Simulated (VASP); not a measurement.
Set up this calculation in VASP 6.6.1, as the native input.

```yaml
Task: single point
Functional: LDA
Potentials_or_basis: VASP PAW LDA potentials, release 64 (Si)
Cutoff: 520 eV
k_mesh: 10 × 10 × 8
Occupations: gaussian, width 0.15 eV
Spin: no spin polarisation
Dipole_correction: no
Further_INCAR_settings: ALGO = Normal; EDIFF = 1e-06; NBANDS = 26
```

The structure of Si lies in POSCAR:

```
Si
1.0
    4.5521371177     -2.4347064048      0.0000000000
    4.5521371177      2.4347064048      0.0000000000
    0.0000000000      0.0000000000      5.3276483681
Si
8
Direct
    0.5000000000      0.5000000000      0.7687707227
    0.5000000000      0.5000000000      0.2277581027
    1.0000000000      0.0000000000      0.2722418973
    0.0000000000      1.0000000000      0.7312292773
    0.7262158274      0.7262158274      0.5046925019
    0.2262158274      0.2262158274     -0.0046925019
    0.2737841726      0.2737841726      0.5046925019
    0.7737841726      0.7737841726     -0.0046925019
```

This cell differs from its parent crystal: atoms displaced along a vibrational mode.

One way to write it, as run:

INCAR

```
SYSTEM = Si
ALGO = Normal ; EDIFF = 1E-6
ENCUT = 520 ; GGA = CA
ISIF = 2 ; ISMEAR = 0
LASPH = .True. ; LCHARG = .True.
LELF = .True. ; LREAL = .False.
LVHAR = .True. ; LWAVE = .False.
NBANDS = 26 ; NELM = 60
PREC = Accurate ; SIGMA = 0.15
```

KPOINTS

```
k-points
0
Gamma
  10 10 8
  0 0 0
```

Potentials or basis: VASP PAW LDA potentials, release 64 (Si).

Launch:

```console
$ cat potpaw_LDA.64/Si/POTCAR > POTCAR
$ mpirun -np 1 vasp_std > vasp.out
```

Results of the run:

| Quantity | Value |
| --- | --- |
| Pressure | 0.1 GPa |
| Largest force | 0.141 eV/Å |
| Band gap on the k mesh | zero (bands 16 and 17 overlap by 3.23 eV) |

Caveat: the cell differs from its parent crystal (atoms displaced along a vibrational mode).

It took 6.4 min on 1 thread of Intel(R) Xeon(R) Platinum 8488C (Sapphire Rapids) (shared host), peak memory 0.41 GiB.
